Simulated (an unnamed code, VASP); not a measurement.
**Cd2Se3: VASP beside the unnamed code**

```xyz
5
Lattice="4.0028 0.0000 0.0000 -2.0014 3.4665 0.0000 0.0000 0.0000 8.7500" Properties=species:S:1:pos:R:3 pbc="T T T"
Cd    2.0014    1.1555    7.0238
Cd    0.0000    2.3110    1.7262
Se    2.0014    1.1555    3.2211
Se    0.0000    2.3110    5.5288
Se    0.0000    0.0000    0.0000
```

Change from the starting cell: species swapped into the Tb2O3 type (P-3m1, No. 164).

Alike in both runs: functional PBE; k mesh 12 × 12 × 4; occupations gaussian, width 0.1 eV; no spin polarisation.

The unnamed code relaxed the structure, and its values are those at the end. VASP's run is a single point on that final structure, the one shown.

|  | VASP | unnamed code |
| --- | --- | --- |
| version | VASP 6.6.1 | unnamed code |
| potentials or method | VASP PAW PBE potentials, release 64 (Cd, Se), cutoff 520 eV | scalar-relativistic, plane waves, PAW |
| valence electrons in the cell | 42 | 88 |

The unnamed code gave:

| Item | Value |
| --- | --- |
| gap on the k mesh at the Fermi level (eV) | none |
| pressure (GPa) | 0.0 |
| rms of the force components (eV/Å) | 0.004 |

Problem. Which values does VASP return?

Solution. gap on the k mesh at the Fermi level (eV): none; pressure (GPa): 0.3; rms of the force components (eV/Å): 0.011.

A gap of «none» marks a metal or a gap that the smearing closes. VASP's potentials hold 42 valence electrons a cell and the unnamed code's 88, so a difference there can come from the potentials and not from the codes.

How long it took:

- unnamed code: 81 s of wall time on 1 thread of an Intel Xeon Platinum 8488C (Sapphire Rapids), started by `dft run input.yaml --threads 1 --pin off --max-ram 2560MiB --backend cpu --events-out ev --progress --plain --runs-dir out`.

Each run was timed once on a host shared with other jobs, which can slow it. The unnamed code's time covers its whole relaxation, of 5 steps. The unnamed code was a development build.
